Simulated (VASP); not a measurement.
# Cd (P6_3/mmc) in VASP: single point with PBE

Aim: the single point of Cd with PBE.

Program: VASP 6.6.1. These are calculated values, not measurements. Logs are shortened: lines on timing, memory, paths and dates and some standing lists are left out, and cuts for length are marked.

### 1 The cell of the first run

It takes space group P6_3/mmc (No. 194, hexagonal). Conventional cell: a = 3.112 Å, b = 3.112 Å, c = 5.217 Å, α = 90.00°, β = 90.00°, γ = 120.00°. Cd (site symmetry -6m2) has 12 Cd at 3.11 to 3.17 Å within 4.1 Å.

### 2 Single point, PBE

Contents of INCAR:

```
PREC = Accurate
ENCUT = 500
EDIFF = 1E-6
ISMEAR = 0
SIGMA = 0.1
LREAL = False
LASPH = True
NELM = 120
ALGO = Normal
ISIF = 2
LWAVE = False
LCHARG = True
GGA = PE
LELF = True
LVHAR = True
NBANDS = 19
GGA_COMPAT = False
```

Contents of KPOINTS:

```
regular mesh
0
Gamma
  6 6 4
```

Contents of POSCAR:

```
Cd
1.0
    3.1122758736      0.0000000000      0.0000000000
   -1.5561379368      2.6953099701      0.0000000000
    0.0000000000      0.0000000000      5.2174573979
Cd
2
Direct
    0.3333333333      0.6666666667      0.7500000000
    0.6666666667      0.3333333333      0.2500000000
```

Potentials or basis: VASP PAW PBE potentials, release 64 (Cd).

Command:

```sh
$ cat potpaw_PBE.64/Cd/POTCAR > POTCAR
$ mpirun -np 1 vasp_std > vasp.out
```

OUTCAR:

```text
PREC = Accurate
   ENCUT = 500
   EDIFF = 1E-6
   ISMEAR = 0
   LREAL = False
   LASPH = True
   NELM = 120
   ISIF = 2
   GGA = PE

 ion  position               nearest neighbor table
   1  0.333  0.667  0.750-   2 3.17   2 3.17   2 3.17   2 3.17   2 3.17   2 3.17
   2  0.667  0.333  0.250-   1 3.17   1 3.17   1 3.17   1 3.17   1 3.17   1 3.17

  LATTYP: Found a hexagonal cell.
 ALAT       =     3.1122758736
 C/A-ratio  =     1.6764122494

  Lattice vectors:

 A1 = (   3.1122758736,   0.0000000000,   0.0000000000)
 A2 = (  -1.5561379368,   2.6953099701,   0.0000000000)
 A3 = (   0.0000000000,   0.0000000000,   5.2174573979)

Analysis of symmetry for initial positions (statically):
=====================================================================
 Subroutine PRICEL returns:
 Original cell was already a primitive cell.

 Routine SETGRP: Setting up the symmetry group for a
 hexagonal supercell.

 Subroutine GETGRP returns: Found 24 space group operations
 (whereof 12 operations were pure point group operations)
 out of a pool of 24 trial point group operations.

The static configuration has the point symmetry D_3d.
 The point group associated with its full space group is D_6h.

Analysis of symmetry for dynamics (positions and initial velocities):
=====================================================================
 Subroutine PRICEL returns:
 Original cell was already a primitive cell.

 Routine SETGRP: Setting up the symmetry group for a
 hexagonal supercell.

 Subroutine GETGRP returns: Found 24 space group operations
 (whereof 12 operations were pure point group operations)
 out of a pool of 24 trial point group operations.

The dynamic configuration has the point symmetry D_3d.
 The point group associated with its full space group is D_6h.

 Subroutine INISYM returns: Found 24 space group operations
 (whereof 12 operations are pure point group operations),
 and found     1 'primitive' translations

----------------------------------------------------------------------------------------

                                     Primitive cell

  volume of cell :      43.7669

  direct lattice vectors                    reciprocal lattice vectors
     3.112275874  0.000000000  0.000000000     0.321308277  0.185507420  0.000000000
    -1.556137937  2.695309970  0.000000000     0.000000000  0.371014841  0.000000000
     0.000000000  0.000000000  5.217457398     0.000000000  0.000000000  0.191664239

  length of vectors
     3.112275874  3.112275874  5.217457398     0.371014841  0.371014841  0.191664239

  position of ions in fractional coordinates (direct lattice)
     0.333333333  0.666666667  0.750000000
     0.666666667  0.333333333  0.250000000

  ion indices of the primitive-cell ions
   primitive index   ion index
                 1           1
                 2           2

----------------------------------------------------------------------------------------

 KPOINTS: regular mesh

Automatic generation of k-mesh.
 Grid dimensions read from file:
 generate k-points for:    6    6    4

 Generating k-lattice:

  Cartesian coordinates                     Fractional coordinates (reciprocal lattice)
     0.053551380  0.030917903  0.000000000     0.166666667  0.000000000  0.000000000
     0.000000000  0.061835807  0.000000000     0.000000000  0.166666667  0.000000000
     0.000000000  0.000000000  0.047916060     0.000000000  0.000000000  0.250000000

  Length of vectors
     0.061835807  0.061835807  0.047916060

  Shift w.r.t. Gamma in fractional coordinates (k-lattice)
     0.000000000  0.000000000  0.000000000

 Subroutine IBZKPT returns following result:
 ===========================================

 Found     21 irreducible k-points:

 Following reciprocal coordinates:
            Coordinates               Weight
  0.000000  0.000000  0.000000      1.000000
  0.166667 -0.000000  0.000000      6.000000
  0.333333 -0.000000  0.000000      6.000000
  0.500000 -0.000000  0.000000      3.000000
  0.166667  0.166667  0.000000      6.000000
  0.333333  0.166667  0.000000     12.000000
[... 13 lines left out ...]
  0.333333  0.166667  0.500000     12.000000
  0.333333  0.333333  0.500000      2.000000
   k-points           NKPTS =     21   k-points in BZ     NKDIM =     21   number of bands    NBANDS=     19
   number of dos      NEDOS =    301   number of ions     NIONS =      2
   total plane-waves  NPLWV =  23040
   dimension x,y,z NGX =    24 NGY =   24 NGZ =   40
   dimension x,y,z NGXF=    48 NGYF=   48 NGZF=   80
   ions per type =               2
   NGX,Y,Z   is equivalent  to a cutoff of  12.82, 12.82, 12.75 a.u.
   NGXF,Y,Z  is equivalent  to a cutoff of  25.64, 25.64, 25.49 a.u.
 SYSTEM =  unknown system
   PREC   = accura    normal or accurate (medium, high low for compatibility)
   ISTART =      0    job   : 0-new  1-cont  2-samecut
   ICHARG =      2    charge: 1-file 2-atom 10-const
   ISPIN  =      1    spin polarized calculation?
   LNONCOLLINEAR =      F non collinear calculations
   LSORBIT =      F    spin-orbit coupling
   LASPH  =      T    aspherical Exc in radial PAW
   ENCUT  =  500.0 eV  36.75 Ry    6.06 a.u.   5.67  5.67  9.51*2*pi/ulx,y,z
   NELM   =    120;   NELMIN=  2; NELMDL= -5     # of ELM steps
   EDIFF  = 0.1E-05   stopping-criterion for ELM
   LREAL  =      F    real-space projection
   EDIFFG = 0.1E-04   stopping-criterion for IOM
   NSW    =      0    number of steps for IOM
   IBRION =     -1    ionic relax: 0-MD 1-quasi-New 2-CG
   NFREE  =      0    steps in history (QN), initial steepest desc. (CG)
   ISIF   =      2    stress and relaxation
   ISYM   =      2    0-nonsym 1-usesym 2-fastsym
   POTIM  = 0.5000    time-step for ionic-motion
   TEBEG  =    0.0;   TEEND  =   0.0 temperature during run
   PSTRESS=    0.0 pullay stress
   NELECT =      24.0000    total number of electrons
   NUPDOWN=      -1.0000    fix difference up-down
   EMIN   =  10.00;   EMAX   =-10.00  energy-range for DOS
   EFERMI =   0.00;   METHOD = LEGACY
   ISMEAR =     0;   SIGMA  =   0.10  broadening in eV -4-tet -1-fermi 0-gaus
   EFERMI_NEDOS =   21; number of points for ismear=-14 and -15
   IALGO  =     38    algorithm
   IMIX   =      4    mixing-type and parameters
     AMIX     =   0.40;   BMIX     =  1.00
     AMIX_MAG =   1.60;   BMIX_MAG =  1.00
  volume/ion in A,a.u.               =      21.88       147.68
  Fermi-wavevector in a.u.,A,eV,Ry     =   1.339975  2.532185 24.429707  1.795533
  Thomas-Fermi vector in A             =   2.468324
   LORBIT       =      0    0 simple, 1 ext, 2 COOP (PROOUT), +10 PAW based schemes
   GGA     = PE    functional components
   LHFCALC =     F    Hartree Fock is set to
   AEXX    =    0.0000 exact exchange contribution
   IVDW    =     0    specifies the selected vdW correction
   LEPSILON=     F    determine dielectric tensor
   LRPA    =     F    only Hartree local field effects (RPA)
 non-spin polarized calculation
 Gauss-broadening in eV      SIGMA  =   0.10
  energy-cutoff  :      500.00
  volume of cell :       43.77
 maximum number of plane-waves:      1123
 NGX is ok and might be reduce to    24

 number of electron      24.0000012 magnetization

 Free energy of the ion-electron system (eV)
  ---------------------------------------------------
  ext. energy  EPLUGINS =         0.00000000
  ---------------------------------------------------
  free energy    TOTEN  =        -1.38211924 eV

  energy without entropy =       -1.37466689  energy(sigma->0) =       -1.37839306

 E-fermi :   2.9439     XC(G=0): -10.9739

 val. band max:        2.9389477874   @ k =   0.1667   0.1667   0.0000
 cond. band min:       2.9934384723   @ k =   0.3333   0.1667   0.0000
 fundamental gap:      0.0544906850
 Fermi energy:         2.9439182703

 k-point     1 :       0.0000    0.0000    0.0000
  band No.  band energies     occupation
      1      -6.8190      2.00000
      2      -6.3744      2.00000
      3      -6.2717      2.00000
      4      -6.2717      2.00000
      5      -6.1877      2.00000
      6      -6.1877      2.00000
[... 11 lines left out ...]
     18      17.5790      0.00000
     19      17.5825      0.00000

 k-point     2 :       0.1667   -0.0000    0.0000
  band No.  band energies     occupation
      1      -6.6888      2.00000
      2      -6.4084      2.00000
      3      -6.2855      2.00000
      4      -6.1504      2.00000
      5      -6.1367      2.00000
      6      -6.0800      2.00000
[... 11 lines left out ...]
     18      16.2370      0.00000
     19      17.4772      0.00000

 k-point     3 :       0.3333   -0.0000    0.0000
  band No.  band energies     occupation
      1      -6.8334      2.00000
      2      -6.5437      2.00000
      3      -6.5280      2.00000
      4      -6.2011      2.00000
      5      -6.1296      2.00000
      6      -6.0206      2.00000
[... 11 lines left out ...]
     18      14.3858      0.00000
     19      16.3531      0.00000

 k-point     4 :       0.5000   -0.0000    0.0000
  band No.  band energies     occupation
      1      -6.9492      2.00000
      2      -6.7155      2.00000
      3      -6.6531      2.00000
      4      -6.2638      2.00000
      5      -6.1033      2.00000
      6      -6.0133      2.00000
[... 11 lines left out ...]
     18      14.1543      0.00000
     19      15.3686      0.00000

 k-point     5 :       0.1667    0.1667    0.0000
  band No.  band energies     occupation
      1      -6.5566      2.00000
      2      -6.5342      2.00000
      3      -6.3870      2.00000
      4      -6.2323      2.00000
      5      -6.1823      2.00000
      6      -6.0372      2.00000
[... 11 lines left out ...]
     18      13.8499      0.00000
     19      14.4232      0.00000
[... 268 lines left out ...]
      2      -6.7925      2.00000
      3      -6.6626      2.00000
      4      -6.6626      2.00000
      5      -5.9087      2.00000
      6      -5.9087      2.00000
[... 11 lines left out ...]
     18      12.2996      0.00000
     19      14.6983      0.00000

 k-point    19 :       0.1667    0.1667    0.5000
  band No.  band energies     occupation
      1      -6.5581      2.00000
      2      -6.5581      2.00000
      3      -6.3343      2.00000
      4      -6.3343      2.00000
      5      -6.1017      2.00000
      6      -6.1017      2.00000
[... 11 lines left out ...]
     18      10.6786      0.00000
     19      19.0879      0.00000

 k-point    20 :       0.3333    0.1667    0.5000
  band No.  band energies     occupation
      1      -6.6510      2.00000
      2      -6.6510      2.00000
      3      -6.4908      2.00000
      4      -6.4908      2.00000
      5      -6.0189      2.00000
      6      -6.0189      2.00000
[... 11 lines left out ...]
     18      12.3072      0.00000
     19      16.9927      0.00000

 k-point    21 :       0.3333    0.3333    0.5000
  band No.  band energies     occupation
      1      -6.5640      2.00000
      2      -6.5640      2.00000
      3      -6.2988      2.00000
      4      -6.2988      2.00000
      5      -6.0820      2.00000
      6      -6.0820      2.00000
[... 11 lines left out ...]
     18      13.8756      0.00000
     19      15.9788      0.00000

------------------------ aborting loop because EDIFF is reached ----------------------------------------

  FORCE on cell =-STRESS in cart. coord.  units (eV):
  Direction    XX          YY          ZZ          XY          YZ          ZX
  --------------------------------------------------------------------------------------
  -------------------------------------------------------------------------------------
  Total        0.2298154      0.2298154      1.4112632      0.0000000      0.0000000      0.0000000
  in kB        8.4128669      8.4128669     51.6621973      0.0000000      0.0000000      0.0000000
  external PRESSURE =      22.8293104 kB  Pullay stress =       0.0000000 kB

 VOLUME and BASIS-vectors are now :
 -----------------------------------------------------------------------------
  energy-cutoff  :      500.00
  volume of cell :       43.77
      direct lattice vectors                 reciprocal lattice vectors
     3.112275874  0.000000000  0.000000000     0.321308277  0.185507420  0.000000000
    -1.556137937  2.695309970  0.000000000     0.000000000  0.371014841  0.000000000
     0.000000000  0.000000000  5.217457398     0.000000000  0.000000000  0.191664239

 POSITION                                       TOTAL-FORCE (eV/Angst)
 -----------------------------------------------------------------------------------
     -0.00000      1.79687      3.91309        -0.000000      0.000000      0.000000
      1.55614      0.89844      1.30436         0.000000     -0.000000      0.000000
 -----------------------------------------------------------------------------------
    total drift:                               -0.000000      0.000000     -0.000000

  FREE ENERGIE OF THE ION-ELECTRON SYSTEM (eV)
  ---------------------------------------------------
  free  energy   TOTEN  =        -1.3821192389 eV

  energy  without entropy=       -1.3746668889  energy(sigma->0) =       -1.37839306
```

It took 11 s on 1 thread of Intel Xeon 8481C, shared host; peak memory 0.16 GiB.

Results:

| Quantity | Value |
| --- | --- |
| Free energy | -1.3821 eV |
| Pressure | 2.3 GPa |
| Band gap on the k mesh | zero (bands 12 and 13 overlap by 2.26 eV) |

Stress tensor (GPa, compression positive):
```
0.84 0.00 0.00
0.00 0.84 0.00
0.00 0.00 5.17
```

Caveat: the k points lie up to 0.39 Å⁻¹ apart, too coarse for converged energies and pressures of a metal.

The gap in the log of VASP goes by the Fermi energy; the results here count the filled bands.